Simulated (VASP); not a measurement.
# Fe (Pm-3m) in VASP: a series of runs, part 2 of 2

VASP 6.6.1. Earlier steps stand in the parts before.

## 5. Single point, RPBE (volume scaled by 0.92)

File INCAR:

```
  PREC = Accurate
  ENCUT = 520
  EDIFF = 1E-6
  ISMEAR = -1
  SIGMA = 0.1
  LREAL = False
  LASPH = True
  NELM = 60
  ALGO = Normal
  ISIF = 2
  LWAVE = False
  LCHARG = False
  GGA = RP
  NBANDS = 10
```

File KPOINTS:

```
regular mesh
0
Gamma
  15 15 15
```

File POSCAR:

```
Fe
1.0
    2.2252782311      0.0000000000      0.0000000000
    0.0000000000      2.2252782311      0.0000000000
    0.0000000000      0.0000000000      2.2252782311
Fe
1
Direct
    0.0000000000      0.0000000000      0.0000000000
```

Potentials or basis: VASP PAW PBE potentials, release 64 (Fe).

On the command line:

```
$ cat potpaw_PBE.64/Fe/POTCAR > POTCAR
$ mpirun -np 1 vasp_std > vasp.out
```

OUTCAR:

```text
PREC = Accurate
   ENCUT = 520
   EDIFF = 1E-6
   ISMEAR = -1
   LREAL = False
   LASPH = True
   NELM = 60
   ISIF = 2
   GGA = RP

 ion  position               nearest neighbor table
   1  0.000  0.000  0.000-

  LATTYP: Found a simple cubic cell.
 ALAT       =     2.2252782311

  Lattice vectors:

 A1 = (   2.2252782311,   0.0000000000,   0.0000000000)
 A2 = (   0.0000000000,   2.2252782311,   0.0000000000)
[... 481 lines left out ...]
  band No.  band energies     occupation
      1       1.7537      2.00000
      2       3.3592      2.00000
      3       4.5156      2.00000
      4       6.3639      1.69648
      5       6.6366      0.53539
      6       7.1323      0.00513
      7      16.4859      0.00000
      8      24.1151      0.00000
      9      32.9281      0.00000
     10      34.2373      0.00000

 [... further k-points ...]
[... 5 lines left out ...]
  --------------------------------------------------------------------------------------
  -------------------------------------------------------------------------------------
  Total        1.2317134      1.2317134      1.2317134     -0.0000000      0.0000000      0.0000000
  in kB      179.0883291    179.0883291    179.0883291     -0.0000000      0.0000000      0.0000000
  external PRESSURE =     179.0883291 kB  Pullay stress =       0.0000000 kB

 VOLUME and BASIS-vectors are now :
 -----------------------------------------------------------------------------
  energy-cutoff  :      520.00
  volume of cell :       11.02
      direct lattice vectors                 reciprocal lattice vectors
     2.225278231  0.000000000  0.000000000     0.449382008  0.000000000  0.000000000
     0.000000000  2.225278231  0.000000000     0.000000000  0.449382008  0.000000000
     0.000000000  0.000000000  2.225278231     0.000000000  0.000000000  0.449382008

 POSITION                                       TOTAL-FORCE (eV/Angst)
 -----------------------------------------------------------------------------------
      0.00000      0.00000      0.00000         0.000000      0.000000      0.000000
 -----------------------------------------------------------------------------------
    total drift:                               -0.000000      0.000000      0.000000

  FREE ENERGIE OF THE ION-ELECTRON SYSTEM (eV)
  ---------------------------------------------------
  free  energy   TOTEN  =        -6.5975755409 eV

  energy  without entropy=       -6.5269396889  energy(sigma->0) =       -6.56225761
```

OSZICAR:

```text
N       E                     dE             d eps       ncg     rms          rms(c)
DAV:   1     0.192906430789E+02    0.19291E+02   -0.43341E+03  2512   0.103E+03
DAV:   2    -0.700432520205E+01   -0.26295E+02   -0.25053E+02  2432   0.132E+02
DAV:   3    -0.750282835127E+01   -0.49850E+00   -0.49598E+00  2732   0.234E+01
DAV:   4    -0.750494929057E+01   -0.21209E-02   -0.21207E-02  2704   0.140E+00
DAV:   5    -0.750496472018E+01   -0.15430E-04   -0.15429E-04  2644   0.114E-01    0.988E+00
DAV:   6    -0.667872174103E+01    0.82624E+00   -0.77728E+00  2628   0.419E+01    0.183E+00
DAV:   7    -0.660894123001E+01    0.69781E-01   -0.44368E-01  2638   0.102E+01    0.110E+00
DAV:   8    -0.659862816756E+01    0.10313E-01   -0.86769E-03  3466   0.736E-01    0.343E-01
DAV:   9    -0.659762062204E+01    0.10075E-02   -0.12623E-03  3252   0.239E-01    0.642E-02
DAV:  10    -0.659758046896E+01    0.40153E-04   -0.25597E-05  3186   0.453E-02    0.104E-02
DAV:  11    -0.659757548183E+01    0.49871E-05   -0.44163E-07  1560   0.102E-02    0.933E-04
DAV:  12    -0.659757554087E+01   -0.59031E-07   -0.21831E-08  1268   0.144E-03
   1 F= -.65975755E+01 E0= -.65622576E+01  d E =-.706359E-01
```

stdout:

```text
POSCAR found type information on POSCAR Fe
 POSCAR found :  1 types and       1 ions
 scaLAPACK will be used
 -----------------------------------------------------------------------------
|                                                                             |
|                                                                             |
|     You enforced a specific xc type in the INCAR file but a different       |
|     I HOPE YOU KNOW WHAT YOU ARE DOING!                                     |
|                                                                             |
 -----------------------------------------------------------------------------

 LDA part: xc-table for (Slater+PW92), standard interpolation
 POSCAR, INCAR and KPOINTS ok, starting setup
 FFT: planning ... GRIDC
 FFT: planning ... GRID_SOFT
 FFT: planning ... GRID
 WAVECAR not read
 entering main loop
```

It took 6.9 s on 1 thread of Intel Xeon Platinum 8488C (Sapphire Rapids), shared host; peak memory 0.12 GiB.

Results:

```
Free energy            : -6.5976 eV
Pressure               : 17.9 GPa
Band gap on the k mesh : zero (band 4 reaches 8.73 eV, above the bottom of band 5 at 5.82 eV)
```

Levels at points of the mesh, in eV from the Fermi level:
```csv
k point,band 1,band 2,band 3,band 4,band 5,band 6,band 7,band 8
"(0.00, 0.00, 0.00)",-8.63,-4.09,-4.09,1.05,1.05,1.05,21.47,21.47
```

Caveat: the PAW data sets were made with another functional, which shifts forces and pressure a little; the run has no spin polarisation. Spin polarisation is off, so any magnetic state and its effect on volume and gap are missing.

## 6. Single point, RPBE (volume scaled by 0.96)

File INCAR:

```
SYSTEM = Fe
PREC = Accurate
ENCUT = 520
EDIFF = 1E-6
ISMEAR = -1
SIGMA = 0.1
LREAL = .FALSE.
LASPH = .TRUE.
NELM = 60
ALGO = Normal
ISIF = 2
LWAVE = .FALSE.
LCHARG = .FALSE.
GGA = RP
NBANDS = 10
```

File KPOINTS:

```
regular mesh
0
G
  15 15 15
  0 0 0
```

File POSCAR:

```
Fe
1.0
    2.2570722156      0.0000000000      0.0000000000
    0.0000000000      2.2570722156      0.0000000000
    0.0000000000      0.0000000000      2.2570722156
Fe
1
Direct
    0.0000000000      0.0000000000      0.0000000000
```

Potentials or basis: VASP PAW PBE potentials, release 64 (Fe).

On the command line:

```
$ cat potpaw_PBE.64/Fe/POTCAR > POTCAR
$ mpirun -np 1 vasp_std > vasp.out
```

Run time: 6.8 s. Hardware: 1 thread of Intel Xeon Platinum 8488C (Sapphire Rapids), shared host; peak memory 0.12 GiB.

The run converged. Its results:

- Free energy: -6.6350 eV
- Pressure: 7.5 GPa
- Band gap on the k mesh: zero (band 4 reaches 8.14 eV, above the bottom of band 5 at 5.40 eV)

Levels at points of the mesh, in eV from the Fermi level:
| k point | band 1 | band 2 | band 3 | band 4 | band 5 | band 6 | band 7 | band 8 |
| --- | --- | --- | --- | --- | --- | --- | --- | --- |
| (0.00, 0.00, 0.00) | -8.37 | -3.86 | -3.86 | 0.99 | 0.99 | 0.99 | 20.91 | 20.91 |

Caveat: the PAW data sets were made with another functional, which shifts forces and pressure a little; the run has no spin polarisation. Spin polarisation is off, so any magnetic state and its effect on volume and gap are missing.

## 7. Overview

| spin | cell | k mesh | smearing | gap on the mesh (eV) | pressure (GPa) |
| --- | --- | --- | --- | --- | --- |
| collinear, ferromagnetic start | a = 2.400 Å, 1 atom | 21 × 21 × 21 | fermi-dirac 0.05 eV | none | 0.4 |
| off | a = 2.288 Å, 1 atom | 13 × 13 × 13 | fermi-dirac 0.1 eV | none | -0.8 |
| off | a = 2.193 Å, 1 atom | 15 × 15 × 15 | fermi-dirac 0.1 eV | none | 30.9 |
| off | a = 2.225 Å, 1 atom | 15 × 15 × 15 | fermi-dirac 0.1 eV | none | 17.9 |
| off | a = 2.257 Å, 1 atom | 15 × 15 × 15 | fermi-dirac 0.1 eV | none | 7.5 |

Alike in all rows: task single point; level RPBE; potentials or basis VASP PAW PBE potentials, release 64 (Fe); cutoff (eV) 520.

Caveats: the PAW data sets were made with another functional, which shifts forces and pressure a little.

Absolute energies hang on the potentials; compare differences alone.
